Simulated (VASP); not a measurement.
**Hg2F: single point with PBEsol**

Hg2F, a slab with vacuum:

```
CELL_PARAMETERS angstrom
3.27392 0.00000 0.00000
-1.12229 3.07555 0.00000
0.00000 0.00000 21.68202
ATOMIC_POSITIONS crystal
Hg 0.74471 0.25529 0.39664
Hg 0.23414 0.76586 0.52034
F 0.23414 0.76586 0.60336
```

```
Program             : VASP 6.6.1
Task                : single point
Functional          : PBEsol
Potentials or basis : VASP PAW PBE potentials, release 64 (Hg, F)
Cutoff              : 520 eV
k mesh              : 6 × 6 × 1
Occupations         : fermi-dirac, width 0.1 eV
Spin                : no spin polarisation
```

The largest force is 7.103 eV/Å and the band gap on the k mesh is zero (an odd number of electrons rules out a gap without spin polarisation).

Forces on the atoms (eV/Å):
```
Hg  -0.001  0.001  0.358
Hg   0.003 -0.002 -7.103
F   -0.002  0.001  6.746
```

Levels at points of the mesh, in eV from the Fermi level:
| k point | band 13 | band 14 | band 15 | band 16 | band 17 | band 18 | band 19 | band 20 |
| --- | --- | --- | --- | --- | --- | --- | --- | --- |
| (0.00, 0.00, 0.00) | -4.63 | -2.11 | -2.02 | -1.04 | 2.99 | 4.94 | 6.15 | 7.44 |
| (0.50, 0.00, 0.00) | -3.08 | -2.11 | -1.46 | -0.91 | 1.41 | 2.44 | 5.85 | 7.83 |
| (0.50, 0.50, 0.00) | -2.47 | -2.38 | -0.58 | 0.70 | 2.18 | 2.93 | 5.44 | 6.98 |

Wall time 2.3 min on 1 thread of Intel Xeon 8481C, with other jobs on the host, peak memory 0.31 GiB.

Caveat: the PAW data sets were made with another functional, which shifts forces and pressure a little; spin-orbit coupling is left out, which moves the levels of the heavy elements.
